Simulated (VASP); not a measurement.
# BaNa2MnP2O8 (P-3m1) in VASP: a series of runs

BaNa2MnP2O8 is run at these levels: r2SCAN; tasks: single point.

All numbers are computed with VASP 6.6.1; they aren't measurements. Logs are shortened: lines on timing, memory, paths and dates and some standing lists are left out, and cuts for length are marked.

## (1) The cell of the first run

The structure is trigonal, space group P-3m1 (No. 164). The conventional cell has a = 5.410 Å, b = 5.410 Å, c = 7.031 Å, α = 90.00°, β = 90.00°, γ = 120.00°. Within 3.2 Å of Na (site symmetry 3m) lie 10 O at 2.34 to 2.98 Å and 4 P at 3.16 to 3.18 Å. Ba (site symmetry -3m) has 12 O at 2.76 to 3.13 Å and 2 Mn at 3.52 Å and 6 P at 3.52 Å within 3.6 Å. Within 2.8 Å of Mn (site symmetry -3m) lie 6 O at 2.14 Å. Within 2.0 Å of P (site symmetry 3m) lie 4 O at 1.53 to 1.55 Å. Within 2.0 Å of O (site symmetry 3m) lie 1 P at 1.53 Å. O (site symmetry m) has 1 P at 1.55 Å and 1 Mn at 2.14 Å within 2.2 Å.

## (2) Single point, r2SCAN, collinear spin, ferromagnetic start (12.73 Å³/atom)

Input file POSCAR:

```
BaNa2MnP2O8
1.0
    5.4099033088      0.0000000000      0.0000000000
   -2.7049516544      4.6851136975      0.0000000000
    0.0000000000      0.0000000000      7.0308243168
Na Ba Mn P O
2 1 1 2 8
Direct
    0.3333333333      0.6666666667      0.1821852436
    0.6666666667      0.3333333333      0.8178147564
    0.0000000000      0.0000000000      0.5000000000
    0.0000000000      0.0000000000      0.0000000000
    0.3333333333      0.6666666667      0.7323290723
    0.6666666667      0.3333333333      0.2676709277
    0.3333333333      0.6666666667      0.5153050611
    0.6666666667      0.3333333333      0.4846949389
    0.8207863010      0.6415726020      0.1889473116
    0.8207863010      0.1792136990      0.1889473116
    0.3584273980      0.1792136990      0.1889473116
    0.1792136990      0.3584273980      0.8110526884
    0.1792136990      0.8207863010      0.8110526884
    0.6415726020      0.8207863010      0.8110526884
```

Input file INCAR.step1:

```
SYSTEM = BaNa2MnP2O8
PREC     = Accurate       ! precision mode
ENCUT    = 660            ! plane-wave cutoff, eV
ISMEAR   = 0              ! smearing method
SIGMA    = 0.05           ! smearing width, eV
LREAL    = .False.        ! projectors in reciprocal space
LASPH    = .True.         ! aspherical terms in the spheres
NELM     = 200            ! most SCF steps
ISPIN    = 2              ! spin polarisation
MAGMOM   = 0 0 0 4.67 0 0 0 0 0 0 0 0 0 0 ! initial moments
LMAXMIX  = 4              ! l up to which the mixer works
NBANDS   = 64             ! bands
GGA      = PE             ! functional
ALGO     = Normal         ! electronic algorithm
EDIFF    = 1E-5           ! SCF threshold, eV
LWAVE    = .True.         ! write WAVECAR
LCHARG   = .False.        ! write CHGCAR
GGA_COMPAT= .False.      
KPAR     = 4
```

Input file INCAR.step2:

```
SYSTEM = BaNa2MnP2O8
PREC     = Accurate       ! precision mode
ENCUT    = 660            ! plane-wave cutoff, eV
EDIFF    = 1E-6           ! SCF threshold, eV
ISMEAR   = 0              ! smearing method
SIGMA    = 0.05           ! smearing width, eV
LREAL    = .False.        ! projectors in reciprocal space
LASPH    = .True.         ! aspherical terms in the spheres
NELM     = 200            ! most SCF steps
ALGO     = Normal         ! electronic algorithm
ISIF     = 2              ! what is computed and relaxed
LWAVE    = .False.        ! write WAVECAR
LCHARG   = .False.        ! write CHGCAR
ISPIN    = 2              ! spin polarisation
MAGMOM   = 0 0 0 4.67 0 0 0 0 0 0 0 0 0 0 ! initial moments
LORBIT   = 11             ! projections on sites
LMAXMIX  = 4              ! l up to which the mixer works
METAGGA  = R2SCAN         ! meta-GGA
LMIXTAU  = .True.       
NBANDS   = 64             ! bands
ISTART   = 1            
GGA_COMPAT= .False.      
KPAR     = 4
```

Input file KPOINTS:

```
Automatic mesh
0
Gamma
  4 4 4
  0 0 0
```

Potentials or basis: VASP PAW PBE potentials, release 64 (Na_pv, Ba_sv, Mn_pv, P, O).

The run is started by

```
$ cat potpaw_PBE.64/Na_pv/POTCAR potpaw_PBE.64/Ba_sv/POTCAR potpaw_PBE.64/Mn_pv/POTCAR potpaw_PBE.64/P/POTCAR potpaw_PBE.64/O/POTCAR > POTCAR
$ cp INCAR.step1 INCAR
$ mpirun -np 4 vasp_std > vasp.out
$ cp INCAR.step2 INCAR
$ mpirun -np 4 vasp_std > vasp.out
```

OUTCAR:

```text
SYSTEM = BaNa2MnP2O8
   PREC = Accurate
   ENCUT = 660
   EDIFF = 1E-6
   ISMEAR = 0
   LREAL = .False.
   LASPH = .True.
   NELM = 200
   ISIF = 2
   ISPIN = 2
   LORBIT = 11
   METAGGA = R2SCAN
   ISTART = 1

 ion  position               nearest neighbor table
   1  0.333  0.667  0.182-   7 2.34
   2  0.667  0.333  0.818-   8 2.34
   3  0.000  0.000  0.500-  10 2.76  11 2.76  13 2.76  14 2.76   9 2.76  12 2.76   7 3.13   8 3.13
                             8 3.13   7 3.13   8 3.13   7 3.13   4 3.52   4 3.52   6 3.52   5 3.52
   4  0.000  0.000  0.000-  10 2.14  11 2.14  13 2.14  14 2.14   9 2.14  12 2.14   3 3.52   3 3.52

   5  0.333  0.667  0.732-   7 1.53  13 1.55  14 1.55  12 1.55   3 3.52   3 3.52   3 3.52
   6  0.667  0.333  0.268-   8 1.53  10 1.55  11 1.55   9 1.55   3 3.52   3 3.52   3 3.52
   7  0.333  0.667  0.515-   5 1.53   1 2.34   3 3.13   3 3.13   3 3.13
   8  0.667  0.333  0.485-   6 1.53   2 2.34   3 3.13   3 3.13   3 3.13
   9  0.821  0.642  0.189-   6 1.55   4 2.14   3 2.76
  10  0.821  0.179  0.189-   6 1.55   4 2.14   3 2.76
  11  0.358  0.179  0.189-   6 1.55   4 2.14   3 2.76
  12  0.179  0.358  0.811-   5 1.55   4 2.14   3 2.76
  13  0.179  0.821  0.811-   5 1.55   4 2.14   3 2.76
  14  0.642  0.821  0.811-   5 1.55   4 2.14   3 2.76

  LATTYP: Found a hexagonal cell.
 ALAT       =     5.4099033088
 C/A-ratio  =     1.2996210682

  Lattice vectors:

 A1 = (   5.4099033088,   0.0000000000,   0.0000000000)
 A2 = (  -2.7049516544,   4.6851136975,   0.0000000000)
 A3 = (   0.0000000000,   0.0000000000,   7.0308243168)

Analysis of symmetry for initial positions (statically):
=====================================================================
 Subroutine PRICEL returns:
 Original cell was already a primitive cell.

 Routine SETGRP: Setting up the symmetry group for a
 hexagonal supercell.

 Subroutine GETGRP returns: Found 12 space group operations
 (whereof 12 operations were pure point group operations)
 out of a pool of 24 trial point group operations.

The static configuration has the point symmetry D_3d.

Analysis of symmetry for dynamics (positions and initial velocities):
=====================================================================
 Subroutine PRICEL returns:
 Original cell was already a primitive cell.

 Routine SETGRP: Setting up the symmetry group for a
 hexagonal supercell.

 Subroutine GETGRP returns: Found 12 space group operations
 (whereof 12 operations were pure point group operations)
 out of a pool of 24 trial point group operations.

The dynamic configuration has the point symmetry D_3d.

Analysis of structural, dynamic, and magnetic symmetry:
=====================================================================
 Subroutine PRICEL returns:
 Original cell was already a primitive cell.

 Routine SETGRP: Setting up the symmetry group for a
 hexagonal supercell.

 Subroutine GETGRP returns: Found 12 space group operations
 (whereof 12 operations were pure point group operations)
 out of a pool of 24 trial point group operations.

The overall configuration has the point symmetry D_3d.

 Subroutine INISYM returns: Found 12 space group operations
 (whereof 12 operations are pure point group operations),
 and found     1 'primitive' translations

----------------------------------------------------------------------------------------

                                     Primitive cell

  volume of cell :     178.2034

  direct lattice vectors                    reciprocal lattice vectors
     5.409903309  0.000000000  0.000000000     0.184846187  0.106720996  0.000000000
    -2.704951654  4.685113698  0.000000000     0.000000000  0.213441992  0.000000000
     0.000000000  0.000000000  7.030824317     0.000000000  0.000000000  0.142230833

  length of vectors
     5.409903309  5.409903309  7.030824317     0.213441992  0.213441992  0.142230833

  position of ions in fractional coordinates (direct lattice)
     0.333333333  0.666666667  0.182185244
     0.666666667  0.333333333  0.817814756
     0.000000000  0.000000000  0.500000000
     0.000000000  0.000000000  0.000000000
     0.333333333  0.666666667  0.732329072
     0.666666667  0.333333333  0.267670928
     0.333333333  0.666666667  0.515305061
     0.666666667  0.333333333  0.484694939
     0.820786301  0.641572602  0.188947312
[... 89 lines left out ...]
   ISYM   =      2    0-nonsym 1-usesym 2-fastsym
   POTIM  = 0.5000    time-step for ionic-motion
   TEBEG  =    0.0;   TEEND  =   0.0 temperature during run
   PSTRESS=    0.0 pullay stress
   NELECT =      95.0000    total number of electrons
   NUPDOWN=      -1.0000    fix difference up-down
   EMIN   =  10.00;   EMAX   =-10.00  energy-range for DOS
   EFERMI =   0.00;   METHOD = LEGACY
   ISMEAR =     0;   SIGMA  =   0.05  broadening in eV -4-tet -1-fermi 0-gaus
   EFERMI_NEDOS =   21; number of points for ismear=-14 and -15
   IALGO  =     38    algorithm
   IMIX   =      4    mixing-type and parameters
     AMIX     =   0.40;   BMIX     =  1.00
     AMIX_MAG =   1.60;   BMIX_MAG =  1.00
  volume/ion in A,a.u.               =      12.73        85.90
  Fermi-wavevector in a.u.,A,eV,Ry     =   1.327427  2.508474 23.974325  1.762063
  Thomas-Fermi vector in A             =   2.456740
   LORBIT       =     11    0 simple, 1 ext, 2 COOP (PROOUT), +10 PAW based schemes
   METAGGA = R2SCAN    functional components
   LHFCALC =     F    Hartree Fock is set to
   AEXX    =    0.0000 exact exchange contribution
   IVDW    =     0    specifies the selected vdW correction
   LEPSILON=     F    determine dielectric tensor
   LRPA    =     F    only Hartree local field effects (RPA)
 spin polarized calculation
 Gauss-broadening in eV      SIGMA  =   0.05
  energy-cutoff  :      660.00
  volume of cell :      178.20
 maximum number of plane-waves:      6884
 NGX is ok and might be reduce to    48
   NGX = 23   NGY = 23   NGZ = 29

 number of electron      94.9999985 magnetization       5.0000000

 Free energy of the ion-electron system (eV)
  ---------------------------------------------------
  ext. energy  EPLUGINS =         0.00000000
  ---------------------------------------------------
  free energy    TOTEN  =      -151.12581588 eV

  energy without entropy =     -151.12581588  energy(sigma->0) =     -151.12581588

 E-fermi :   3.7235     XC(G=0): -10.6310

 val. band max:        3.4029044526   @ k =   0.5000  -0.0000   0.0000
 cond. band min:       6.8491712459   @ k =   0.0000   0.0000   0.0000
 fundamental gap:      3.4462667933
 Fermi energy:         3.7234931602

 spin component 1

 k-point     1 :       0.0000    0.0000    0.0000
  band No.  band energies     occupation
      1     -47.9111      1.00000
      2     -47.8936      1.00000
      3     -47.8936      1.00000
      4     -23.5829      1.00000
      5     -20.6631      1.00000
      6     -20.6607      1.00000
[... 795 lines left out ...]
     58      11.9691      0.00000
     59      12.0901      0.00000
 Fermi energy:         3.7234931602

 spin component 2

 k-point     1 :       0.0000    0.0000    0.0000
  band No.  band energies     occupation
      1     -41.4646      1.00000
      2     -41.4504      1.00000
      3     -41.4504      1.00000
      4     -23.5826      1.00000
      5     -20.6632      1.00000
      6     -20.6611      1.00000
[... 795 lines left out ...]
     58      12.1309      0.00000
     59      12.2290      0.00000
 [bands above 59 left out]

------------------------ aborting loop because EDIFF is reached ----------------------------------------

  FORCE on cell =-STRESS in cart. coord.  units (eV):
  Direction    XX          YY          ZZ          XY          YZ          ZX
  --------------------------------------------------------------------------------------
  -------------------------------------------------------------------------------------
  Total       -0.7419622     -0.7419622     -0.3829051     -0.0000000      0.0000000      0.0000000
  in kB       -6.6707775     -6.6707775     -3.4425944     -0.0000000      0.0000000      0.0000000
  external PRESSURE =      -5.5947164 kB  Pullay stress =       0.0000000 kB

 VOLUME and BASIS-vectors are now :
 -----------------------------------------------------------------------------
  energy-cutoff  :      660.00
  volume of cell :      178.20
      direct lattice vectors                 reciprocal lattice vectors
     5.409903309  0.000000000  0.000000000     0.184846187  0.106720996  0.000000000
    -2.704951654  4.685113698  0.000000000     0.000000000  0.213441992  0.000000000
     0.000000000  0.000000000  7.030824317     0.000000000  0.000000000  0.142230833

 POSITION                                       TOTAL-FORCE (eV/Angst)
 -----------------------------------------------------------------------------------
     -0.00000      3.12341      1.28091         0.000000      0.000000     -0.030436
      2.70495      1.56170      5.74991         0.000000     -0.000000      0.030436
      0.00000      0.00000      3.51541         0.000000      0.000000     -0.000000
      0.00000      0.00000      0.00000         0.000000      0.000000     -0.000000
     -0.00000      3.12341      5.14888         0.000000      0.000000      0.064746
      2.70495      1.56170      1.88195         0.000000     -0.000000     -0.064746
     -0.00000      3.12341      3.62302         0.000000      0.000000      0.107534
      2.70495      1.56170      3.40780         0.000000     -0.000000     -0.107534
      2.70495      3.00584      1.32846         0.000000     -0.173080      0.019587
      3.95561      0.83964      1.32846        -0.149892      0.086540      0.019587
      1.45429      0.83964      1.32846         0.149892      0.086540      0.019587
      0.00000      1.67927      5.70237         0.000000      0.173080     -0.019587
     -1.25066      3.84548      5.70237         0.149892     -0.086540     -0.019587
      1.25066      3.84548      5.70237        -0.149892     -0.086540     -0.019587
 -----------------------------------------------------------------------------------
    total drift:                               -0.000000      0.000000      0.000000

  FREE ENERGIE OF THE ION-ELECTRON SYSTEM (eV)
  ---------------------------------------------------
  free  energy   TOTEN  =      -151.1258158816 eV

  energy  without entropy=     -151.1258158816  energy(sigma->0) =     -151.12581588

 total charge

# of ion       s       p       d       tot
------------------------------------------
    1        0.027   5.975   0.000   6.002
    2        0.027   5.975   0.000   6.002
    3        2.009   5.661   0.224   7.894
    4        0.175   6.160   4.959  11.293
    5        0.900   1.512   0.000   2.412
    6        0.900   1.512   0.000   2.412
    7        1.565   3.602   0.000   5.168
    8        1.565   3.602   0.000   5.168
    9        1.561   3.633   0.000   5.194
   10        1.561   3.633   0.000   5.194
   11        1.561   3.633   0.000   5.194
   12        1.561   3.633   0.000   5.194
   13        1.561   3.633   0.000   5.194
   14        1.561   3.633   0.000   5.194
--------------------------------------------------
tot         16.537  55.796   5.183  77.516

 magnetization (x)

# of ion       s       p       d       tot
------------------------------------------
    1       -0.000  -0.000   0.000  -0.000
    2       -0.000  -0.000   0.000  -0.000
    3       -0.000  -0.000  -0.000  -0.000
    4        0.015   0.018   4.536   4.569
    5        0.006   0.011   0.000   0.017
    6        0.006   0.011   0.000   0.017
    7        0.001   0.007   0.000   0.008
    8        0.001   0.007   0.000   0.008
    9        0.006   0.022   0.000   0.028
   10        0.006   0.022   0.000   0.028
   11        0.006   0.022   0.000   0.028
   12        0.006   0.022   0.000   0.028
   13        0.006   0.022   0.000   0.028
   14        0.006   0.022   0.000   0.028
--------------------------------------------------
tot          0.067   0.186   4.536   4.788
```

It took 9.1 min on 4 MPI ranks of Intel Xeon Platinum 8559C (Emerald Rapids), shared host; peak memory 0.76 GiB.

Results:

* Free energy: -151.1258 eV
* Pressure: -0.6 GPa
* Largest force: 0.174 eV/Å
* Band gap on the k mesh: 3.45 eV (least direct gap 3.50 eV)
* Net moment: 5.00 μB per cell
* Site moments: Na -0.00; Ba -0.00; Mn +4.57; P +0.02; O +0.01, +0.03 (each value once) μB
* Valence electrons inside the program's atomic spheres: Na 6.00; Ba 7.89; Mn 11.29; P 2.41; O 5.17, 5.19 (each value once)

Forces on the atoms (eV/Å):
```
Na   0.000  0.000 -0.030
Na   0.000  0.000  0.030
Ba   0.000  0.000  0.000
Mn   0.000  0.000  0.000
P    0.000  0.000  0.065
P    0.000  0.000 -0.065
O    0.000  0.000  0.108
O    0.000  0.000 -0.108
O    0.000 -0.173  0.020
O   -0.150  0.087  0.020
O    0.150  0.087  0.020
O    0.000  0.173 -0.020
O    0.150 -0.087 -0.020
O   -0.150 -0.087 -0.020
```

Stress tensor (GPa, compression positive):
```
-0.67  0.00  0.00
 0.00 -0.67  0.00
 0.00  0.00 -0.34
```

Levels at points of the mesh, in eV from the valence-band top:
Spin up:
```csv
k point,band 47,band 48,band 49,band 50,band 51,band 52,band 53,band 54
"(0.00, 0.00, 0.00)",-1.45,-1.45,-0.06,-0.06,3.74,5.76,6.56,6.56
"(0.50, 0.00, 0.00)",-1.04,-1.01,-0.37,0.00,5.70,5.95,6.30,6.42
"(0.00, 0.00, 0.50)",-1.43,-1.43,-0.01,-0.01,4.89,5.10,6.16,6.57
"(0.50, 0.00, 0.50)",-0.98,-0.92,-0.35,-0.03,5.61,5.76,6.43,6.45
```
Spin down:
| k point | band 41 | band 42 | band 43 | band 44 | band 45 | band 46 | band 47 | band 48 | band 49 | band 50 |
| --- | --- | --- | --- | --- | --- | --- | --- | --- | --- | --- |
| (0.00, 0.00, 0.00) | -2.10 | -2.02 | -2.02 | -1.99 | -1.79 | 3.45 | 4.04 | 4.04 | 4.19 | 5.37 |
| (0.50, 0.00, 0.00) | -2.71 | -2.37 | -2.20 | -1.91 | -1.81 | 3.97 | 4.18 | 4.28 | 4.97 | 5.38 |
| (0.00, 0.00, 0.50) | -2.43 | -1.98 | -1.82 | -1.82 | -1.80 | 3.87 | 4.03 | 4.03 | 5.12 | 5.22 |
| (0.50, 0.00, 0.50) | -2.44 | -2.28 | -2.23 | -2.05 | -1.98 | 4.01 | 4.19 | 4.33 | 4.98 | 5.41 |

Caveat: the PAW data sets were made with another functional, which shifts forces and pressure a little; spin-orbit coupling is left out, which moves the levels of the heavy elements; a cell with one magnetic atom can't hold antiferromagnetic order, which such compounds often take.

[end of part 1 of 2]
